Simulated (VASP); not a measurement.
A run of VASP 6.6.1:

The input INCAR:

```
PREC = Accurate ; ENCUT = 600
EDIFF = 1E-7 ; ISMEAR = 0
SIGMA = 0.05 ; LREAL = F
LASPH = T ; NELM = 120
ALGO = Normal ; ISIF = 3
LWAVE = F ; LCHARG = F
GGA = PE ; IBRION = 2
NSW = 80 ; EDIFFG = -0.01
GGA_COMPAT = F ; NELMIN = 4
```

File KPOINTS:

```
regular mesh
0
Gamma
  8 8 8
```

The input POSCAR:

```
BaTiO3
1.0
    3.9998000000      0.0000000000      0.0000000000
    0.0000000000      3.9998000000      0.0000000000
    0.0000000000      0.0000000000      4.0180000000
Ba Ti O
1 1 3
Direct
    0.0000000000      0.0000000000      0.0000000000
    0.5000000000      0.5000000000      0.4900000000
    0.5000000000      0.5000000000      0.0190000000
    0.5000000000      0.0000000000      0.5170000000
    0.0000000000      0.5000000000      0.5170000000
```

Potentials or basis: VASP PAW PBE potentials, release 64 (Ba_sv, Ti_sv, O).

Run with:

```sh
$ cat potpaw_PBE.64/Ba_sv/POTCAR potpaw_PBE.64/Ti_sv/POTCAR potpaw_PBE.64/O/POTCAR > POTCAR
$ mpirun -np 1 vasp_std > vasp.out
```

Hardware: 1 thread of Oxide Virtual Turin-like Processor, on a shared host.

**Question.** Estimate the wall time of this run.

**Answer.** It took 26 min on 1 thread of Oxide Virtual Turin-like Processor, with other jobs on the host, peak memory 0.27 GiB. Counts: scf iterations 161, k points 75, ion steps 16.
